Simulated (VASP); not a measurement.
# CdF2 (Fm-3m) in VASP: a series of runs

CdF2 is run at these levels: LDA; tasks: single point.

Program: VASP 6.6.1. These are calculated values, not measurements. Logs are shortened: lines on timing, memory, paths and dates and some standing lists are left out, and cuts for length are marked.

## (1) The cell of the first run

Symmetry: Fm-3m, No. 225, cubic system. Conventional cell: a = 5.346 Å, b = 5.346 Å, c = 5.346 Å, α = 90.00°, β = 90.00°, γ = 90.00°. Within 3.1 Å of Cd (site symmetry m-3m) lie 8 F at 2.31 Å. Within 3.1 Å of F (site symmetry -43m) lie 4 Cd at 2.31 Å and 6 F at 2.67 Å.

## (2) Single point, LDA (12.73 Å³/atom)

INCAR reads:

```
SYSTEM = CdF2
ALGO = Normal ; EDIFF = 1E-6
ENCUT = 600 ; GGA_COMPAT = .False.
ISIF = 2 ; ISMEAR = 0
LASPH = .True. ; LCHARG = .True.
LELF = .True. ; LREAL = .False.
LVHAR = .True. ; LWAVE = .False.
NBANDS = 20 ; NELM = 120
PREC = Accurate ; SIGMA = 0.02
```

KPOINTS reads:

```
k-points
0
Gamma
  8 8 8
  0 0 0
```

POSCAR reads:

```
CdF2
1.0
    0.0000000000      2.6731000000      2.6731000000
    2.6731000000      0.0000000000      2.6731000000
    2.6731000000      2.6731000000      0.0000000000
Cd F
1 2
Direct
    0.0000000000      0.0000000000      0.0000000000
    0.2500000000      0.2500000000      0.2500000000
    0.7500000000      0.7500000000      0.7500000000
```

Potentials or basis: VASP PAW LDA potentials, release 64 (Cd, F).

On the command line:

```bash
> cat potpaw_LDA.64/Cd/POTCAR potpaw_LDA.64/F/POTCAR > POTCAR
> mpirun -np 1 vasp_std > vasp.out
```

OUTCAR:

```text
SYSTEM = CdF2
   EDIFF = 1E-6
   ENCUT = 600
   ISIF = 2
   ISMEAR = 0
   LASPH = .True.
   LREAL = .False.
   NELM = 120
   PREC = Accurate

 ion  position               nearest neighbor table
   1  0.000  0.000  0.000-   3 2.31   3 2.31   3 2.31   2 2.31   3 2.31   2 2.31   2 2.31   2 2.31

   2  0.250  0.250  0.250-   1 2.31   1 2.31   1 2.31   1 2.31
   3  0.750  0.750  0.750-   1 2.31   1 2.31   1 2.31   1 2.31

  LATTYP: Found a face centered cubic cell.
 ALAT       =     5.3462000000

  Lattice vectors:

 A1 = (   0.0000000000,   2.6731000000,   2.6731000000)
 A2 = (   2.6731000000,   0.0000000000,   2.6731000000)
 A3 = (   2.6731000000,   2.6731000000,   0.0000000000)

Analysis of symmetry for initial positions (statically):
=====================================================================
 Subroutine PRICEL returns:
 Original cell was already a primitive cell.

 Routine SETGRP: Setting up the symmetry group for a
 face centered cubic supercell.

 Subroutine GETGRP returns: Found 48 space group operations
 (whereof 48 operations were pure point group operations)
 out of a pool of 48 trial point group operations.

The static configuration has the point symmetry O_h .

Analysis of symmetry for dynamics (positions and initial velocities):
=====================================================================
 Subroutine PRICEL returns:
 Original cell was already a primitive cell.

 Routine SETGRP: Setting up the symmetry group for a
 face centered cubic supercell.

 Subroutine GETGRP returns: Found 48 space group operations
 (whereof 48 operations were pure point group operations)
 out of a pool of 48 trial point group operations.

The dynamic configuration has the point symmetry O_h .

 Subroutine INISYM returns: Found 48 space group operations
 (whereof 48 operations are pure point group operations),
 and found     1 'primitive' translations

----------------------------------------------------------------------------------------

                                     Primitive cell

  volume of cell :      38.2011

  direct lattice vectors                    reciprocal lattice vectors
     0.000000000  2.673100000  2.673100000    -0.187048745  0.187048745  0.187048745
     2.673100000  0.000000000  2.673100000     0.187048745 -0.187048745  0.187048745
     2.673100000  2.673100000  0.000000000     0.187048745  0.187048745 -0.187048745

  length of vectors
     3.780334274  3.780334274  3.780334274     0.323977930  0.323977930  0.323977930

  position of ions in fractional coordinates (direct lattice)
     0.000000000  0.000000000  0.000000000
     0.250000000  0.250000000  0.250000000
     0.750000000  0.750000000  0.750000000

  ion indices of the primitive-cell ions
   primitive index   ion index
                 1           1
                 2           2
                 3           3

----------------------------------------------------------------------------------------

 KPOINTS: k-points

Automatic generation of k-mesh.
 Grid dimensions read from file:
 generate k-points for:    8    8    8

 Generating k-lattice:

  Cartesian coordinates                     Fractional coordinates (reciprocal lattice)
    -0.023381093  0.023381093  0.023381093     0.125000000  0.000000000  0.000000000
     0.023381093 -0.023381093  0.023381093     0.000000000  0.125000000  0.000000000
     0.023381093  0.023381093 -0.023381093     0.000000000  0.000000000  0.125000000

  Length of vectors
     0.040497241  0.040497241  0.040497241

  Shift w.r.t. Gamma in fractional coordinates (k-lattice)
     0.000000000  0.000000000  0.000000000

 Subroutine IBZKPT returns following result:
 ===========================================

 Found     29 irreducible k-points:

 Following reciprocal coordinates:
            Coordinates               Weight
  0.000000  0.000000  0.000000      1.000000
  0.125000  0.000000  0.000000      8.000000
  0.250000  0.000000  0.000000      8.000000
  0.375000  0.000000  0.000000      8.000000
  0.500000  0.000000  0.000000      4.000000
  0.125000  0.125000  0.000000      6.000000
[... 16 lines left out ...]
  0.500000  0.250000  0.125000     48.000000
 -0.375000  0.250000  0.125000     24.000000
 [... further k-points ...]
   k-points           NKPTS =     29   k-points in BZ     NKDIM =     29   number of bands    NBANDS=     20
   number of dos      NEDOS =    301   number of ions     NIONS =      3
   total plane-waves  NPLWV =  27000
   dimension x,y,z NGX =    30 NGY =   30 NGZ =   30
   dimension x,y,z NGXF=    60 NGYF=   60 NGZF=   60
   ions per type =               1   2
   NGX,Y,Z   is equivalent  to a cutoff of  13.19, 13.19, 13.19 a.u.
   NGXF,Y,Z  is equivalent  to a cutoff of  26.39, 26.39, 26.39 a.u.
 SYSTEM =  CdF2
   PREC   = accura    normal or accurate (medium, high low for compatibility)
   ISTART =      0    job   : 0-new  1-cont  2-samecut
   ICHARG =      2    charge: 1-file 2-atom 10-const
   ISPIN  =      1    spin polarized calculation?
   LNONCOLLINEAR =      F non collinear calculations
   LSORBIT =      F    spin-orbit coupling
   LASPH  =      T    aspherical Exc in radial PAW
   ENCUT  =  600.0 eV  44.10 Ry    6.64 a.u.   7.55  7.55  7.55*2*pi/ulx,y,z
   NELM   =    120;   NELMIN=  2; NELMDL= -5     # of ELM steps
   EDIFF  = 0.1E-05   stopping-criterion for ELM
   LREAL  =      F    real-space projection
   EDIFFG = 0.1E-04   stopping-criterion for IOM
   NSW    =      0    number of steps for IOM
   IBRION =     -1    ionic relax: 0-MD 1-quasi-New 2-CG
   NFREE  =      0    steps in history (QN), initial steepest desc. (CG)
   ISIF   =      2    stress and relaxation
   ISYM   =      2    0-nonsym 1-usesym 2-fastsym
   POTIM  = 0.5000    time-step for ionic-motion
   TEBEG  =    0.0;   TEEND  =   0.0 temperature during run
   PSTRESS=    0.0 pullay stress
   NELECT =      26.0000    total number of electrons
   NUPDOWN=      -1.0000    fix difference up-down
   EMIN   =  10.00;   EMAX   =-10.00  energy-range for DOS
   EFERMI =   0.00;   METHOD = LEGACY
   ISMEAR =     0;   SIGMA  =   0.02  broadening in eV -4-tet -1-fermi 0-gaus
   EFERMI_NEDOS =   21; number of points for ismear=-14 and -15
   IALGO  =     38    algorithm
   IMIX   =      4    mixing-type and parameters
     AMIX     =   0.40;   BMIX     =  1.00
     AMIX_MAG =   1.60;   BMIX_MAG =  1.00
  volume/ion in A,a.u.               =      12.73        85.93
  Fermi-wavevector in a.u.,A,eV,Ry     =   1.440038  2.721278 28.214546  2.073711
  Thomas-Fermi vector in A             =   2.558827
   LORBIT       =      0    0 simple, 1 ext, 2 COOP (PROOUT), +10 PAW based schemes
   GGA     = CA    functional components
   LHFCALC =     F    Hartree Fock is set to
   AEXX    =    0.0000 exact exchange contribution
   IVDW    =     0    specifies the selected vdW correction
   LEPSILON=     F    determine dielectric tensor
   LRPA    =     F    only Hartree local field effects (RPA)
 non-spin polarized calculation
 Gauss-broadening in eV      SIGMA  =   0.02
  energy-cutoff  :      600.00
  volume of cell :       38.20
 maximum number of plane-waves:      1298
   NGX = 15   NGY = 15   NGZ = 15

 number of electron      25.9999988 magnetization

 Free energy of the ion-electron system (eV)
  ---------------------------------------------------
  ext. energy  EPLUGINS =         0.00000000
  ---------------------------------------------------
  free energy    TOTEN  =       -12.73694729 eV

  energy without entropy =      -12.73694729  energy(sigma->0) =      -12.73694729

 E-fermi :  -1.3167     XC(G=0): -11.2537

 val. band max:       -1.4790906212   @ k =  -0.2500   0.5000   0.2500
 cond. band min:       1.4007942522   @ k =   0.0000   0.0000   0.0000
 fundamental gap:      2.8798848734
 Fermi energy:        -1.3167167035

 k-point     1 :       0.0000    0.0000    0.0000
  band No.  band energies     occupation
      1     -22.0640      2.00000
      2     -20.8106      2.00000
      3      -7.2053      2.00000
      4      -7.2053      2.00000
      5      -7.2053      2.00000
      6      -5.8175      2.00000
[... 12 lines left out ...]
     19      18.2219      0.00000
     20      18.2219      0.00000

 k-point     2 :       0.1250    0.0000    0.0000
  band No.  band energies     occupation
      1     -22.0078      2.00000
      2     -20.8616      2.00000
      3      -7.1408      2.00000
      4      -7.1408      2.00000
      5      -7.0237      2.00000
      6      -5.8398      2.00000
[... 12 lines left out ...]
     19      17.8203      0.00000
     20      17.8203      0.00000

 k-point     3 :       0.2500    0.0000    0.0000
  band No.  band energies     occupation
      1     -21.8549      2.00000
      2     -20.9987      2.00000
      3      -6.9902      2.00000
      4      -6.9902      2.00000
      5      -6.5322      2.00000
      6      -5.8604      2.00000
[... 12 lines left out ...]
     19      17.1468      0.00000
     20      17.8795      0.00000

 k-point     4 :       0.3750    0.0000    0.0000
  band No.  band energies     occupation
      1     -21.6453      2.00000
      2     -21.1884      2.00000
      3      -6.8637      2.00000
      4      -6.8637      2.00000
      5      -5.9011      2.00000
      6      -5.8023      2.00000
[... 12 lines left out ...]
     19      16.6580      0.00000
     20      17.4098      0.00000

 k-point     5 :       0.5000    0.0000    0.0000
  band No.  band energies     occupation
      1     -21.4568      2.00000
      2     -21.3675      2.00000
      3      -6.8245      2.00000
      4      -6.8245      2.00000
      5      -5.7405      2.00000
      6      -5.7405      2.00000
[... 12 lines left out ...]
     19      16.4796      0.00000
     20      17.0505      0.00000

 k-point     6 :       0.1250    0.1250    0.0000
  band No.  band energies     occupation
      1     -21.9903      2.00000
      2     -20.8764      2.00000
      3      -7.1126      2.00000
      4      -7.1126      2.00000
      5      -6.9711      2.00000
      6      -5.9167      2.00000
[... 12 lines left out ...]
     19      17.9414      0.00000
     20      18.3641      0.00000

 k-point     7 :       0.2500    0.1250    0.0000
  band No.  band energies     occupation
      1     -21.8737      2.00000
      2     -20.9783      2.00000
      3      -6.9769      2.00000
      4      -6.9743      2.00000
      5      -6.5981      2.00000
      6      -6.0231      2.00000
[... 12 lines left out ...]
     19      18.1200      0.00000
     20      19.1730      0.00000
[... 277 lines left out ...]
 k-point    20 :      -0.3750    0.3750    0.0000
  band No.  band energies     occupation
      1     -21.4435      2.00000
      2     -21.3306      2.00000
      3      -6.8087      2.00000
      4      -6.2636      2.00000
      5      -5.9323      2.00000
      6      -5.9124      2.00000
[... 12 lines left out ...]
     19      18.8207      0.00000
     20      19.3987      0.00000

 k-point    21 :       0.5000    0.5000    0.0000
  band No.  band energies     occupation
      1     -21.5287      2.00000
      2     -21.2353      2.00000
      3      -7.0570      2.00000
      4      -6.1227      2.00000
      5      -6.1227      2.00000
      6      -5.6858      2.00000
[... 12 lines left out ...]
     19      17.9263      0.00000
     20      19.6768      0.00000

 k-point    22 :       0.3750    0.2500    0.1250
  band No.  band energies     occupation
      1     -21.7474      2.00000
      2     -21.0843      2.00000
      3      -6.8504      2.00000
      4      -6.7914      2.00000
      5      -6.2177      2.00000
      6      -6.1573      2.00000
[... 12 lines left out ...]
     19      17.7826      0.00000
     20      20.2962      0.00000

 k-point    23 :       0.5000    0.2500    0.1250
  band No.  band energies     occupation
      1     -21.5782      2.00000
      2     -21.2300      2.00000
      3      -6.7561      2.00000
      4      -6.6205      2.00000
      5      -6.1248      2.00000
      6      -5.8295      2.00000
[... 12 lines left out ...]
     19      17.2306      0.00000
     20      20.2785      0.00000

 k-point    24 :      -0.3750    0.2500    0.1250
  band No.  band energies     occupation
      1     -21.4212      2.00000
      2     -21.3764      2.00000
      3      -6.7246      2.00000
      4      -6.5772      2.00000
      5      -5.9202      2.00000
      6      -5.8741      2.00000
[... 12 lines left out ...]
     19      17.0107      0.00000
     20      20.6039      0.00000

 [... further k-points ...]
[... 5 lines left out ...]
  --------------------------------------------------------------------------------------
  -------------------------------------------------------------------------------------
  Total       -0.5628254     -0.5628254     -0.5628254     -0.0000000     -0.0000000     -0.0000000
  in kB      -23.6052512    -23.6052512    -23.6052512     -0.0000000     -0.0000000     -0.0000000
  external PRESSURE =     -23.6052512 kB  Pullay stress =       0.0000000 kB

 VOLUME and BASIS-vectors are now :
 -----------------------------------------------------------------------------
  energy-cutoff  :      600.00
  volume of cell :       38.20
      direct lattice vectors                 reciprocal lattice vectors
     0.000000000  2.673100000  2.673100000    -0.187048745  0.187048745  0.187048745
     2.673100000  0.000000000  2.673100000     0.187048745 -0.187048745  0.187048745
     2.673100000  2.673100000  0.000000000     0.187048745  0.187048745 -0.187048745

 POSITION                                       TOTAL-FORCE (eV/Angst)
 -----------------------------------------------------------------------------------
      0.00000      0.00000      0.00000         0.000000      0.000000      0.000000
      1.33655      1.33655      1.33655         0.000000      0.000000      0.000000
      4.00965      4.00965      4.00965        -0.000000     -0.000000     -0.000000
 -----------------------------------------------------------------------------------
    total drift:                                0.000000     -0.000000      0.000000

  FREE ENERGIE OF THE ION-ELECTRON SYSTEM (eV)
  ---------------------------------------------------
  free  energy   TOTEN  =       -12.7369472916 eV

  energy  without entropy=      -12.7369472916  energy(sigma->0) =      -12.73694729
```

It took 30 s on 1 thread of Intel Xeon 8481C, shared host; peak memory 0.16 GiB.

What came out:

```yaml
Free_energy: -12.7369 eV
Pressure: -2.4 GPa
Band_gap_on_the_k_mesh: 2.88 eV (least direct gap 3.33 eV)
```

Levels at points of the mesh, in eV from the valence-band top:
| k point | band 11 | band 12 | band 13 | band 14 | band 15 | band 16 |
| --- | --- | --- | --- | --- | --- | --- |
| (0.00, 0.00, 0.00) | -0.45 | -0.45 | -0.45 | 2.88 | 12.42 | 12.42 |
| (0.50, 0.00, 0.00) | -1.99 | -0.37 | -0.37 | 7.12 | 8.87 | 14.34 |
| (0.50, 0.50, 0.00) | -0.57 | -0.09 | -0.09 | 7.94 | 9.47 | 11.50 |

## (3) Single point, LDA (11.92 Å³/atom)

This run uses another cell than the first one, of 11.92 Å³/atom.

INCAR reads:

```
SYSTEM = CdF2
ALGO = Normal
EDIFF = 1E-6
ENCUT = 600
GGA_COMPAT = .False.
ISIF = 2
ISMEAR = 0
LASPH = .True.
LCHARG = .False.
LREAL = .False.
LWAVE = .False.
NBANDS = 20
NELM = 120
PREC = Accurate
SIGMA = 0.02
```

KPOINTS is that of step 2.

POSCAR reads:

```
CdF2
1.0
    0.0000000000      2.6146000000      2.6146000000
    2.6146000000      0.0000000000      2.6146000000
    2.6146000000      2.6146000000      0.0000000000
Cd F
1 2
Direct
    0.0000000000      0.0000000000      0.0000000000
    0.2500000000      0.2500000000      0.2500000000
    0.7500000000      0.7500000000      0.7500000000
```

Potentials or basis: VASP PAW LDA potentials, release 64 (Cd, F).

On the command line:

```bash
> cat potpaw_LDA.64/Cd/POTCAR potpaw_LDA.64/F/POTCAR > POTCAR
> mpirun -np 1 vasp_std > vasp.out
```

It took 23 s on 1 thread of Intel Xeon (Emerald Rapids), shared host; peak memory 0.16 GiB.

Results (log left out):

```yaml
Free_energy: -12.6994 eV
Pressure: 6.7 GPa
Band_gap_on_the_k_mesh: 3.11 eV (least direct gap 3.47 eV)
```

Levels at points of the mesh, in eV from the valence-band top:
| k point | band 9 | band 10 | band 11 | band 12 | band 13 | band 14 | band 15 | band 16 | band 17 | band 18 |
| --- | --- | --- | --- | --- | --- | --- | --- | --- | --- | --- |
| (0.00, 0.00, 0.00) | -1.27 | -1.27 | -0.35 | -0.35 | -0.35 | 3.11 | 12.70 | 12.70 | 12.70 | 17.92 |
| (0.50, 0.00, 0.00) | -2.80 | -2.28 | -2.28 | -0.31 | -0.31 | 7.63 | 9.05 | 14.92 | 14.92 | 18.42 |
| (0.50, 0.50, 0.00) | -3.58 | -3.20 | -0.72 | -0.10 | -0.10 | 8.48 | 9.83 | 11.61 | 14.73 | 14.73 |

Caveat: the cell stands under pressure.
